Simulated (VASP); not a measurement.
Input of a VASP 6.6.1 run:

The input INCAR:

```
  ALGO = Normal
  EDIFF = 1E-6
  ENCUT = 400
  GGA = PE
  GGA_COMPAT = F
  ISIF = 2
  ISMEAR = -1
  ISPIN = 2
  LASPH = T
  LCHARG = F
  LORBIT = 11
  LREAL = Auto
  LWAVE = F
  MAGMOM = 0.02 0.02 0.02 0.02 0.02 0.02 0.01 0.02 0.01 0.01 0.01 0.01 0.01 0.02 0.01 0.03 0.01 0.01 0.01 0.01 0.02 0.01 0.01 0.01 0.01 0.04 0.02 0.01 0.01 0.01 0.01 0.03 0.03
  NBANDS = 173
  NELECT = 295.0
  NELM = 200
  NUPDOWN = 1.0
  PREC = Accurate
  SIGMA = 0.01
```

KPOINTS

```
k-points
0
Gamma
  1 1 1
```

File POSCAR:

```
Zn16Se17
1.0
   -5.6648850000      5.6648850000     -5.6648850000
    5.6648850000      5.6648850000      5.6648850000
    5.6648850000     -5.6648850000     -5.6648850000
Zn Se
16 17
Direct
    0.0302434104      0.0319175560      0.0409809406
   -0.0091184084      0.2385335247      0.7467642990
    0.0069145103      0.4979011483      0.5030759951
   -0.0043630798      0.7458154150      0.2512004882
    0.2381015728     -0.0109878464      0.7424401045
    0.2339749189      0.2341884859      0.4979154810
    0.2537167390      0.4899711680      0.2485702547
    0.2494739726      0.7503910883      0.0098029927
    0.5017989714     -0.0262903717      0.5089299437
    0.5065289867      0.2578359105      0.2327120233
    0.4906950553      0.4995212216     -0.0288580335
    0.5079287426      0.7496227992      0.7525845935
    0.7322041497     -0.0093031104      0.2523619221
    0.7483041382      0.2446277060      0.0010209788
    0.7924110276      0.5420206725      0.7872032548
    0.7348148069      0.7120675498      0.5030856290
   -0.0227706168     -0.0108860884      0.2522666780
   -0.0008368445      0.2533201165      0.0026801603
    0.0119366941      0.4980452401      0.7555407557
   -0.0076115143      0.7390159073      0.4969507615
    0.2515182906     -0.0008405369     -0.0019036499
    0.2395377675      0.2393093512      0.7454553701
    0.2554236326      0.4940707917      0.5022111101
    0.2388223022      0.7293895881      0.2472780613
    0.4948599527     -0.0048646795      0.7574790447
    0.3915465691      0.1221530185      0.4106897974
    0.4881528290      0.5002371506      0.2117452134
    0.4915496942      0.7519936562     -0.0056812994
    0.7464204586     -0.0206940526      0.5020997624
    0.7560669648      0.2471943085      0.2524968385
    0.7461050550      0.4941969028     -0.0035124473
    0.7824043308      0.7985621836      0.7964785192
    0.5879857649      0.4453221802      0.5159637146
```

Potentials or basis: VASP PAW PBE potentials, release 64 (Zn, Se).

Launch:

```bash
$ cat potpaw_PBE.64/Zn/POTCAR potpaw_PBE.64/Se/POTCAR > POTCAR
$ mpirun -np 1 vasp_gam > vasp.out
```

**Question.** What does it give for the largest force?

**Answer.** 1.560 eV/Å.

Forces on the atoms (eV/Å):
```
Zn   0.107  0.213 -0.149
Zn  -0.029  0.047  0.047
Zn   0.032 -0.021  0.005
Zn  -0.049 -0.160  0.087
Zn   0.008  0.007  0.001
Zn   0.274 -0.127  0.126
Zn  -0.017 -0.174 -0.118
Zn  -0.061  0.033  0.092
Zn  -0.130 -0.094 -0.414
Zn  -0.487  0.179  0.195
Zn  -0.098  0.104  0.126
Zn   0.040 -0.062  0.138
Zn   0.089 -0.053  0.064
Zn   0.022 -0.021  0.035
Zn   0.041 -0.009 -0.378
Zn   0.147  0.516  0.234
Se  -0.170  0.130 -0.034
Se   0.094 -0.051 -0.048
Se   0.109 -0.126  0.004
Se   0.018 -0.087  0.055
Se   0.074 -0.005 -0.054
Se  -0.001  0.115  0.085
Se  -0.047  0.034 -0.082
Se   0.428  0.225  0.182
Se  -0.106  0.106  0.009
Se   0.054  1.000  0.289
Se   0.055 -0.039 -0.284
Se  -0.003 -0.006  0.019
Se   0.094 -0.191 -0.061
Se   0.037 -0.114  0.076
Se  -0.102  0.086  0.029
Se  -0.582 -0.074  0.433
Se   0.161 -1.380 -0.708
```

Caveat: the k points lie up to 0.78 Å⁻¹ apart; the cell carries a net charge on a neutralising background, which shifts energy and pressure; the total moment is fixed, so each spin has its own Fermi level and the state may be an excited one.

Time and hardware: the PBE single point behind this (33 atoms in its input) took 7.5 min on one MPI rank of virtual AMD Turin. The host was shared with other jobs, which can slow a run.
